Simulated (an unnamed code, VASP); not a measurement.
## One calculation of WC, two programs

POSCAR

```
WC
1.0
    0.0000000000      2.1479227872      2.1479227872
    2.1479227872      0.0000000000      2.1479227872
    2.1479227872      2.1479227872      0.0000000000
W C
1 1
Direct
    0.0000000000      0.0000000000      0.0000000000
    0.5000000000      0.5000000000      0.5000000000
```

File INCAR.step1:

```
SYSTEM = WC
ALGO = Normal
EDIFF = 1E-5
ENCUT = 1430
GGA = PE
GGA_COMPAT = .False.
ISMEAR = -1
LASPH = .True.
LCHARG = .False.
LREAL = .False.
LWAVE = .True.
NBANDS = 16
NELM = 120
PREC = Accurate
SIGMA = 0.1
```

File INCAR.step2:

```
SYSTEM = WC
ALGO = Normal
EDIFF = 1E-6
ENCUT = 1430
GGA_COMPAT = .False.
ISIF = 2
ISMEAR = -1
ISTART = 1
LASPH = .True.
LCHARG = .False.
LMIXTAU = .True.
LREAL = .False.
LWAVE = .False.
METAGGA = R2SCAN
NBANDS = 16
NELM = 120
PREC = Accurate
SIGMA = 0.1
```

File KPOINTS:

```
k-points
0
Gamma
  11 11 11
  0 0 0
```

Input for the unnamed code:

```yaml
crystal:
  lattice:
    - [0.0, 2.147922787202872, 2.147922787202872]
    - [2.147922787202872, 0.0, 2.147922787202872]
    - [2.147922787202872, 2.147922787202872, 0.0]
  atoms:
    - { symbol: W, position: [0.0, 0.0, 0.0] }
    - { symbol: C, position: [0.5, 0.5, 0.5] }
basis:
  ecutwfc: 517.016338673772
kpoints:
  mp_grid:
    grid: [11, 11, 11]
hamiltonian:
  xc: r2scan
scf:
  occupations:
    method: fermi_dirac
    width: 0.1
output:
  stress: true
```

Alike in both runs: task single point; functional r2SCAN; k mesh 11 × 11 × 11; occupations fermi-dirac, width 0.1 eV; no spin polarisation.

|  | VASP | unnamed code |
| --- | --- | --- |
| version | VASP 6.6.1 | unnamed code |
| potentials or method | VASP PAW PBE potentials, release 64 (W_sv, C_h), cutoff 1430 eV | plane waves, PAW |
| valence electrons in the cell | 18 | 18 |

|  | VASP | unnamed code | unnamed code less VASP |
| --- | --- | --- | --- |
| pressure (GPa) | 22.5 | 20.5 | -2.01 |

VASP's potentials were made for PBE, not for r2SCAN. With one functional, cell and mesh, what is left measures potentials, basis and numerics.

Neither program's run includes spin-orbit coupling.
